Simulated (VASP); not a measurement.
The system is Be3CdS4.

```
Be Cd S
1.0
     5.30885    0.00000    0.00000
     0.00000    5.30885    0.00000
     0.00000    0.00000    5.30885
Be Cd S
3 1 4
Direct
  0.00000 0.50000 0.50000
  0.50000 0.50000 0.00000
  0.50000 0.00000 0.50000
  0.00000 0.00000 0.00000
  0.73850 0.73850 0.26150
  0.73850 0.26150 0.73850
  0.26150 0.73850 0.73850
  0.26150 0.26150 0.26150
```

The cell was generated, and may not be a known phase.

| Property | Result |
| --- | --- |
| Program | VASP 6.6.1 |
| Task | relaxation of cell and atoms |
| Functional | PBE |
| Potentials or basis | VASP PAW PBE potentials, release 64 (Be, Cd, S) |
| Cutoff | 600 eV |
| k mesh | 2 × 2 × 2 |
| Occupations | gaussian, width 0.15 eV |
| Spin | no spin polarisation |

At the start: pressure -4.3 GPa; volume 18.70 Å³/atom.

**Question.** Where does the relaxation end?

**Answer.** Over 5 steps the energy falls by 75.0 meV/atom and the volume is 17.25 Å³/atom (-7.8 %); space group P-43m (No. 215, to 0.1 Å) before and after.

The path:
```csv
step,energy change (eV),largest force (eV/Å),pressure (GPa),volume (Å³)
1,0.0000,1.7005,-4.27,149.62
2,-0.5508,0.6227,-0.53,139.09
3,-0.5904,0.1931,1.24,135.53
4,-0.5905,0.2277,1.09,135.80
5,-0.6001,0.0426,-0.38,138.02
```

Final structure:
```
CELL_PARAMETERS angstrom
5.16788 0.00000 0.00000
0.00000 5.16788 0.00000
0.00000 0.00000 5.16788
ATOMIC_POSITIONS crystal
Be 0.00000 0.50000 0.50000
Be 0.50000 0.50000 0.00000
Be 0.50000 0.00000 0.50000
Cd 0.00000 0.00000 0.00000
S 0.72512 0.72512 0.27488
S 0.72512 0.27488 0.72512
S 0.27488 0.72512 0.72512
S 0.27488 0.27488 0.27488
```

Caveat: the k points lie up to 0.61 Å⁻¹ apart in the final cell; the relaxation stopped at a loose force limit of 0.08 eV/Å, so its end isn't a converged minimum.

The PBE cell relaxation behind this (8 atoms in its input) took 2.4 min on one MPI rank of Intel Xeon 8481C. Launch command: `mpirun -np 1 vasp_std > vasp.out`. The host was shared, so the time is rough.
